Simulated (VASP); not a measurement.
A run of VASP 6.6.1:

File INCAR:

```
SYSTEM = CdSe
ALGO = Normal
DIPOL = 0.5 0.5 0.500
EDIFF = 1E-6
ENCUT = 520
GGA = PE
IDIPOL = 3
ISIF = 2
ISMEAR = 0
LASPH = .True.
LCHARG = .True.
LDIPOL = .True.
LELF = .True.
LREAL = .False.
LVACPOTAV = .True.
LVHAR = .True.
LWAVE = .False.
NBANDS = 66
NELM = 100
PREC = Accurate
SIGMA = 0.03
```

Contents of KPOINTS:

```
k-points
0
Gamma
  6 4 1
  0 0 0
```

File POSCAR:

```
CdSe
1.0
    4.3815181346      0.0000000000      0.0000000000
    0.0000000000      6.1964023198      0.0000000000
    0.0000000000      0.0000000000     33.3309150999
Cd Se
6 6
Direct
    0.0000000000      0.0543966404      0.3517369260
    0.5000000000      0.4838398307      0.3970151718
    0.0000000000     -0.0131974205      0.4697121820
    0.5000000000      0.4868007248      0.5302879327
    0.0000000000     -0.0161641111      0.6029848568
    0.5000000000      0.5543921484      0.6482631287
    0.5000000000      0.2527611797      0.3300239422
    0.0000000000      0.7340735704      0.4033645528
    0.5000000000      0.2381358265      0.4650770159
    0.0000000000      0.7381345610      0.5349229246
    0.5000000000      0.2340697773      0.5966353159
    0.0000000000      0.7527572723      0.6699760578
```

Potentials or basis: VASP PAW PBE potentials, release 64 (Cd, Se).

The run is started by

```bash
$ cat potpaw_PBE.64/Cd/POTCAR potpaw_PBE.64/Se/POTCAR > POTCAR
$ mpirun -np 1 vasp_std > vasp.out
```

Hardware: 1 thread of Intel(R) Xeon(R) Platinum 8488C (Sapphire Rapids) (shared host).

Task: Estimate the wall time of this run.

Result: Run time: 13 min on 1 thread of Intel(R) Xeon(R) Platinum 8488C (Sapphire Rapids), on a shared host, peak memory 1.1 GiB. Counts: scf iterations 19, k points 12.
